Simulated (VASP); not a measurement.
Crystal: Tc.

```
CELL_PARAMETERS angstrom
3.85000 0.00000 0.00000
0.00000 3.85000 0.00000
0.00000 0.00000 3.85000
ATOMIC_POSITIONS crystal
Tc 0.00000 0.00000 0.00000
Tc 0.00000 0.50000 0.50000
Tc 0.50000 0.00000 0.50000
Tc 0.50000 0.50000 0.00000
```

This isn't the form of Tc at room conditions, which is hcp.

```yaml
Program: VASP 6.6.1
Task: relaxation of cell and atoms
Functional: LDA
Potentials_or_basis: VASP PAW LDA potentials, release 64 (Tc_pv)
Cutoff: 600 eV
k_mesh: 7 × 7 × 7
Occupations: fermi-dirac, width 0.1 eV
Spin: no spin polarisation
```

At the start: pressure -9.3 GPa; volume 14.27 Å³/atom.

Question: Where does the relaxation end?

Answer: Over 4 steps the energy falls by 12.3 meV/atom and the volume is 13.86 Å³/atom (-2.9 %); space group Fm-3m (No. 225, to 0.1 Å) before and after.

The path:
```
step  energy change (eV)  largest force (eV/Å)  pressure (GPa)  volume (Å³)
   1              0.0000                0.0000           -9.33        57.07
   2              0.5094                0.0000           39.33        50.47
   3             -0.0490                0.0000           -0.44        55.49
   4             -0.0491                0.0000           -0.02        55.43
```

Final structure:
```cif
data_structure
_symmetry_space_group_name_H-M 'P 1'
_symmetry_Int_Tables_number 1
_cell_length_a 3.8128
_cell_length_b 3.8128
_cell_length_c 3.8128
_cell_angle_alpha 90.000
_cell_angle_beta 90.000
_cell_angle_gamma 90.000
_cell_volume 55.43
loop_
_atom_site_label
_atom_site_type_symbol
_atom_site_fract_x
_atom_site_fract_y
_atom_site_fract_z
_atom_site_occupancy
Tc1 Tc 0.00000 0.00000 0.00000 1
Tc2 Tc 0.00000 0.50000 0.50000 1
Tc3 Tc 0.50000 0.00000 0.50000 1
Tc4 Tc 0.50000 0.50000 0.00000 1
```

Cost: the LDA cell relaxation behind this (4 atoms in its input) took 41 s on one MPI rank of Intel Xeon 6975P-C (Granite Rapids). Launch command: `mpirun -np 1 vasp_std > vasp.out`. The host was shared, so the time is rough.
